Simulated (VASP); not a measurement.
Wanted: the native input for a VASP 6.6.1 run.

| Quantity | Value |
| --- | --- |
| Task | single point |
| Functional | PBE |
| Potentials or basis | VASP PAW PBE potentials, release 64 (Si, B) |
| Cutoff | 500 eV |
| k mesh | 10 × 10 × 10 |
| Occupations | gaussian, width 0.01 eV |
| Spin | no spin polarisation |
| Dipole correction | no |
| Further INCAR settings | ALGO = Normal; EDIFF = 1e-06; NBANDS = 20 |

The structure of SiB6 lies in POSCAR:

```
SiB6
1.0
    4.1324122629      0.0000000000      0.0000000000
    0.0000000000      4.1324122629      0.0000000000
    0.0000000000      0.0000000000      4.1324122629
Si B
1 6
Direct
    0.0000000000      0.0000000000      0.0000000000
    0.2002365244      0.5000000000      0.5000000000
    0.5000000000      0.2002365244      0.5000000000
    0.7997634756      0.5000000000      0.5000000000
    0.5000000000      0.7997634756      0.5000000000
    0.5000000000      0.5000000000      0.2002365244
    0.5000000000      0.5000000000      0.7997634756
```

These files were run (other wordings do the same):

INCAR

```
PREC     = Accurate       # precision mode
ENCUT    = 500            # plane-wave cutoff, eV
EDIFF    = 1E-6           # SCF threshold, eV
ISMEAR   = 0              # smearing method
SIGMA    = 0.01           # smearing width, eV
LREAL    = False          # projectors in reciprocal space
LASPH    = True           # aspherical terms in the spheres
NELM     = 120            # most SCF steps
ALGO     = Normal         # electronic algorithm
ISIF     = 2              # what is computed and relaxed
LWAVE    = False          # write WAVECAR
LCHARG   = False          # write CHGCAR
GGA      = PE             # functional
NBANDS   = 20             # bands
GGA_COMPAT= False
```

KPOINTS

```
Automatic mesh
0
Gamma
  10 10 10
```

Potentials or basis: VASP PAW PBE potentials, release 64 (Si, B).

Command:

```bash
$ cat potpaw_PBE.64/Si/POTCAR potpaw_PBE.64/B/POTCAR > POTCAR
$ mpirun -np 1 vasp_std > vasp.out
```

It gave:

| Item | Value |
| --- | --- |
| Pressure | 0.1 GPa |
| Largest force | 0.026 eV/Å |
| Band gap on the k mesh | 0.06 eV (least direct gap 0.67 eV) |

Wall time 55 s on 1 thread of Intel Xeon 8481C, with other jobs on the host, peak memory 0.2 GiB.
